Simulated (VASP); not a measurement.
# Al2O3 (R3m) in VASP: relaxation of the atoms with PBE

Aim: the relaxation of the atoms of Al2O3 with PBE.

Everything below comes from runs of VASP 6.6.1. Logs are shortened: lines on timing, memory, paths and dates and some standing lists are left out, and cuts for length are marked.

**1. The cell of the first run**

Symmetry: R3m, No. 160, trigonal system. The conventional cell has a = 3.002 Å, b = 3.002 Å, c = 16.954 Å, α = 90.00°, β = 90.00°, γ = 120.00°. Within 2.3 Å of Al (site symmetry 3m) lie 5 O at 1.73 to 1.92 Å. Within 2.6 Å of Al (site symmetry 3m) lie 6 O at 1.95 to 1.97 Å. Within 2.6 Å of O (site symmetry 3m) lie 4 Al at 1.92 to 1.95 Å and 6 O at 2.53 to 2.57 Å. Within 2.6 Å of O (site symmetry 3m) lie 4 Al at 1.88 to 1.97 Å and 6 O at 2.53 to 2.58 Å. Within 2.3 Å of O (site symmetry 3m) lie 3 Al at 1.73 Å.

**2. Relaxation of the atoms, PBE**

The input, INCAR:

```
SYSTEM = Al2O3
ALGO = Normal ; EDIFF = 1E-7
EDIFFG = -0.01 ; ENCUT = 520
GGA = PE ; GGA_COMPAT = .False.
IBRION = 2 ; ISIF = 2
ISMEAR = -1 ; LASPH = .True.
LCHARG = .False. ; LREAL = .False.
LWAVE = .False. ; NELM = 120
NELMIN = 4 ; NSW = 60
PREC = Accurate ; SIGMA = 0.05
```

The input, KPOINTS:

```
k-points
0
Gamma
  9 9 9
  0 0 0
```

The input, POSCAR:

```
Al2O3
1.0
    1.5008432480      0.8665122532      5.6513795044
   -1.5008432480      0.8665122532      5.6513795044
    0.0000000000     -1.7330245065      5.6513795044
Al O
2 3
Direct
    0.3067396100      0.3067396100      0.3067396100
    0.8070612800      0.8070612800      0.8070612800
    0.1934948100      0.1934948100      0.1934948100
    0.4178758700      0.4178758700      0.4178758700
    0.9718274100      0.9718274100      0.9718274100
```

Potentials or basis: VASP PAW PBE potentials, release 64 (Al, O).

Run with:

```bash
$ cat potpaw_PBE.64/Al/POTCAR potpaw_PBE.64/O/POTCAR > POTCAR
$ mpirun -np 1 vasp_std > vasp.out
```

OUTCAR:

```text
SYSTEM = Al2O3
   EDIFF = 1E-7
   EDIFFG = -0.01
   ENCUT = 520
   GGA = PE
   IBRION = 2
   ISIF = 2
   ISMEAR = -1
   LASPH = .True.
   LREAL = .False.
   NELM = 120
   NELMIN = 4
   NSW = 60
   PREC = Accurate

 ion  position               nearest neighbor table
   1  0.307  0.307  0.307-   5 1.73   5 1.73   5 1.73   4 1.88   3 1.92   2 3.31   2 3.31   2 3.31
                             2 3.32   2 3.32   2 3.32
   2  0.807  0.807  0.807-   3 1.95   3 1.95   3 1.95   4 1.97   4 1.97   4 1.97   1 3.31   1 3.31
                             1 3.31   1 3.32   1 3.32   1 3.32
   3  0.193  0.193  0.193-   1 1.92   2 1.95   2 1.95   2 1.95
   4  0.418  0.418  0.418-   1 1.88   2 1.97   2 1.97   2 1.97
   5  0.972  0.972  0.972-   1 1.73   1 1.73   1 1.73

  LATTYP: Found a trigonal (rhomboedric) cell.
 ALAT       =     5.9111305385
 COS(alpha) =     0.8710683422

  Lattice vectors:

 A1 = (   1.5008432480,   0.8665122532,   5.6513795044)
 A2 = (  -1.5008432480,   0.8665122532,   5.6513795044)
 A3 = (   0.0000000000,  -1.7330245065,   5.6513795044)

Analysis of symmetry for initial positions (statically):
=====================================================================
 Subroutine PRICEL returns:
 Original cell was already a primitive cell.

 Routine SETGRP: Setting up the symmetry group for a
 trigonal (rhombohedral) supercell.

 Subroutine GETGRP returns: Found  6 space group operations
 (whereof  6 operations were pure point group operations)
 out of a pool of 12 trial point group operations.

The static configuration has the point symmetry C_3v.

Analysis of symmetry for dynamics (positions and initial velocities):
=====================================================================
 Subroutine PRICEL returns:
 Original cell was already a primitive cell.

 Routine SETGRP: Setting up the symmetry group for a
 trigonal (rhombohedral) supercell.

 Subroutine GETGRP returns: Found  6 space group operations
 (whereof  6 operations were pure point group operations)
 out of a pool of 12 trial point group operations.

The dynamic configuration has the point symmetry C_3v.

 Subroutine INISYM returns: Found  6 space group operations
 (whereof  6 operations are pure point group operations),
 and found     1 'primitive' translations

[... 108 lines left out ...]
   POTIM  = 0.5000    time-step for ionic-motion
   TEBEG  =    0.0;   TEEND  =   0.0 temperature during run
   PSTRESS=    0.0 pullay stress
   NELECT =      24.0000    total number of electrons
   NUPDOWN=      -1.0000    fix difference up-down
   EMIN   =  10.00;   EMAX   =-10.00  energy-range for DOS
   EFERMI =   0.00;   METHOD = LEGACY
   ISMEAR =    -1;   SIGMA  =   0.05  broadening in eV -4-tet -1-fermi 0-gaus
   EFERMI_NEDOS =   21; number of points for ismear=-14 and -15
   IALGO  =     38    algorithm
   IMIX   =      4    mixing-type and parameters
     AMIX     =   0.40;   BMIX     =  1.00
     AMIX_MAG =   1.60;   BMIX_MAG =  1.00
  volume/ion in A,a.u.               =       8.82        59.52
  Fermi-wavevector in a.u.,A,eV,Ry     =   1.336616  2.525838 24.307384  1.786542
  Thomas-Fermi vector in A             =   2.465229
   LORBIT       =      0    0 simple, 1 ext, 2 COOP (PROOUT), +10 PAW based schemes
   GGA     = PE    functional components
   LHFCALC =     F    Hartree Fock is set to
   AEXX    =    0.0000 exact exchange contribution
   IVDW    =     0    specifies the selected vdW correction
   LEPSILON=     F    determine dielectric tensor
   LRPA    =     F    only Hartree local field effects (RPA)
 conjugate gradient relaxation of ions
 non-spin polarized calculation
  energy-cutoff  :      520.00
  volume of cell :       44.10
 maximum number of plane-waves:      1215
 NGX is ok and might be reduce to    48
   NGX = 21   NGY = 21   NGZ = 21

--------------------------------------- Ionic step        1  -------------------------------------------

 number of electron      24.0000000 magnetization

 Free energy of the ion-electron system (eV)
  ---------------------------------------------------
  ext. energy  EPLUGINS =         0.00000000
  ---------------------------------------------------
  free energy    TOTEN  =       -36.84825070 eV

  energy without entropy =      -36.84825070  energy(sigma->0) =      -36.84825070

------------------------ aborting loop because EDIFF is reached ----------------------------------------

  FORCE on cell =-STRESS in cart. coord.  units (eV):
  Direction    XX          YY          ZZ          XY          YZ          ZX
  --------------------------------------------------------------------------------------
  -------------------------------------------------------------------------------------
  Total        2.8779433      2.8779433      4.3815538      0.0000000     -0.0000000     -0.0000000
  in kB      104.5627616    104.5627616    159.1926317      0.0000000     -0.0000000     -0.0000000
  external PRESSURE =     122.7727183 kB  Pullay stress =       0.0000000 kB
[... 104 lines left out ...]
--------------------------------------- Ionic step        4  -------------------------------------------

 number of electron      24.0000000 magnetization

 Free energy of the ion-electron system (eV)
  ---------------------------------------------------
  ext. energy  EPLUGINS =         0.00000000
  ---------------------------------------------------
  free energy    TOTEN  =       -36.84845777 eV

  energy without entropy =      -36.84845777  energy(sigma->0) =      -36.84845777

 E-fermi :   7.5396     XC(G=0): -11.4542

 val. band max:        6.6008456474   @ k =   0.0000   0.0000   0.0000
 cond. band min:      11.0019997042   @ k =   0.0000   0.0000   0.0000
 fundamental gap:      4.4011540568
 Fermi energy:         7.5395762846

 k-point     1 :       0.0000    0.0000    0.0000
  band No.  band energies     occupation
      1     -13.3529      2.00000
      2     -11.5335      2.00000
      3     -10.4660      2.00000
      4       1.4593      2.00000
      5       2.1430      2.00000
      6       2.7610      2.00000
[... 433 lines left out ...]
      3     -10.3058      2.00000
      4      -0.7050      2.00000
      5       0.4296      2.00000
      6       1.5178      2.00000
[... 8 lines left out ...]
     15      15.8215      0.00000
     16      18.6914      0.00000

 [... further k-points ...]

------------------------ aborting loop because EDIFF is reached ----------------------------------------

  FORCE on cell =-STRESS in cart. coord.  units (eV):
  Direction    XX          YY          ZZ          XY          YZ          ZX
  --------------------------------------------------------------------------------------
  -------------------------------------------------------------------------------------
  Total        2.8886214      2.8886214      4.3592440      0.0000000     -0.0000000      0.0000000
  in kB      104.9507253    104.9507253    158.3820624      0.0000000     -0.0000000      0.0000000
  external PRESSURE =     122.7611710 kB  Pullay stress =       0.0000000 kB
[... 20 lines left out ...]
  FREE ENERGIE OF THE ION-ELECTRON SYSTEM (eV)
  ---------------------------------------------------
  free  energy   TOTEN  =       -36.8484577719 eV

  energy  without entropy=      -36.8484577719  energy(sigma->0) =      -36.84845777

 reached required accuracy - stopping structural energy minimisation
```

CONTCAR:

```text
Al2O3
   1.00000000000000
     1.5008432480000000    0.8665122532000000    5.6513795044000004
    -1.5008432480000000    0.8665122532000000    5.6513795044000004
     0.0000000000000000   -1.7330245065000001    5.6513795044000004
  Al              O
     2     3
Direct
     0.3065478148860141    0.3065478148860141    0.3065478148860141
     0.8071649361325895    0.8071649361325895    0.8071649361325895
     0.1935629090078346    0.1935629090078346    0.1935629090078346
     0.4179899427472900    0.4179899427472900    0.4179899427472900
     0.9717333772262753    0.9717333772262753    0.9717333772262753

  0.00000000E+00  0.00000000E+00  0.00000000E+00
  0.00000000E+00  0.00000000E+00  0.00000000E+00
  0.00000000E+00  0.00000000E+00  0.00000000E+00
  0.00000000E+00  0.00000000E+00  0.00000000E+00
  0.00000000E+00  0.00000000E+00  0.00000000E+00
```

Run time: 10 min. Hardware: 1 thread of Intel Xeon 8259CL, shared host; peak memory 0.35 GiB.

What came out:

```
Free energy                  : -36.8485 eV
Energy gained by relaxing    : 0.0 meV/atom
Ionic steps                  : 4
Pressure after relaxing      : 12.3 GPa
Largest force after relaxing : 0.007 eV/Å
Band gap on the k mesh       : 4.40 eV
```

Forces on the atoms (eV/Å):
```
Al   0.000  0.000  0.002
Al   0.000  0.000  0.007
O    0.000  0.000 -0.007
O    0.000  0.000 -0.005
O    0.000  0.000  0.003
```

Step by step:
| step | energy change (eV) | largest force (eV/Å) | pressure (GPa) |
| --- | --- | --- | --- |
| 1 | 0.0000 | 0.0719 | 12.28 |
| 2 | -0.0002 | 0.0247 | 12.28 |
| 3 | -0.0002 | 0.0215 | 12.28 |
| 4 | -0.0002 | 0.0073 | 12.28 |

Final structure:
```
CELL_PARAMETERS angstrom
1.50084 0.86651 5.65138
-1.50084 0.86651 5.65138
0.00000 -1.73302 5.65138
ATOMIC_POSITIONS crystal
Al 0.30655 0.30655 0.30655
Al 0.80716 0.80716 0.80716
O 0.19356 0.19356 0.19356
O 0.41799 0.41799 0.41799
O 0.97173 0.97173 0.97173
```
